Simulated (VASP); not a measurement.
**Bi: relaxation of cell and atoms with r2SCAN**

System: Bi, a slab with vacuum.

```
CELL_PARAMETERS angstrom
4.35033 0.00000 0.00000
-2.17516 3.76749 0.00000
0.00000 0.00000 27.05307
ATOMIC_POSITIONS crystal
Bi 0.33333 0.66667 0.31248
Bi 0.66667 0.33333 0.37603
```

```yaml
Program: VASP 6.6.1
Task: relaxation of cell and atoms
Functional: r2SCAN
Potentials_or_basis: VASP PAW PBE potentials, release 64 (Bi_d)
Cutoff: 550 eV
k_mesh: 6 × 6 × 1
Occupations: fermi-dirac, width 0.02 eV
Spin: no spin polarisation
Dipole_correction: yes
Further_INCAR_settings: ALGO = Normal; EDIFF = 1e-07; IBRION = 2; EDIFFG = -0.005; NSW = 80; ISIF = 3
```

```yaml
Relaxed_cell: a = 4.311 Å, b = 4.311 Å, c = 27.053 Å, α = 90.00°, β = 90.00°, γ = 120.00°
Space_group_after_relaxing_to_0.1_Å: P-3m1 (No. 164)
Energy_gained_by_relaxing: 2.9 meV/atom
Ionic_steps: 9
Band_gap_on_the_k_mesh: 0.87 eV
```

Step by step:
```tsv
step	energy change (eV)	largest force (eV/Å)	pressure (GPa)	volume (Å³)
1	0.0000	0.2016	-0.16	443.40
2	-0.0048	0.1141	0.07	432.88
3	-0.0057	0.0202	0.00	435.87
4	-0.0057	0.0155	-0.01	436.02
5	-0.0058	0.0066	0.00	435.66
6	-0.0058	0.0060	-0.01	435.64
7	-0.0058	0.0053	0.00	435.61
8	-0.0058	0.0035	0.00	435.54
9	-0.0058	0.0000	0.00	435.40
```

Final structure:
```
Bi
1.0
     4.31091    0.00000    0.00000
    -2.15545    3.73336    0.00000
     0.00000    0.00000   27.05307
Bi
2
Cartesian
  0.0000 2.4889 8.4590
  2.1555 1.2445 10.1676
```

Levels at points of the mesh, in eV from the valence-band top:
| k point | band 11 | band 12 | band 13 | band 14 | band 15 | band 16 | band 17 | band 18 | band 19 |
| --- | --- | --- | --- | --- | --- | --- | --- | --- | --- |
| (0.00, 0.00, 0.00) | -12.92 | -8.58 | -0.77 | 0.00 | 0.00 | 0.87 | 2.80 | 2.80 | 4.32 |
| (0.50, 0.00, 0.00) | -11.27 | -9.83 | -3.21 | -1.71 | -1.53 | 1.65 | 2.51 | 3.54 | 5.38 |

Wall time 37 min on 1 thread of Intel(R) Xeon(R) 6975P-C (Granite Rapids), on a shared host, peak memory 0.76 GiB.

Caveat: the relaxation moved the vacuum too, so the length across it says nothing of the material; the PAW data sets were made with another functional, which shifts forces and pressure a little; spin-orbit coupling is left out, which moves the levels of the heavy elements.
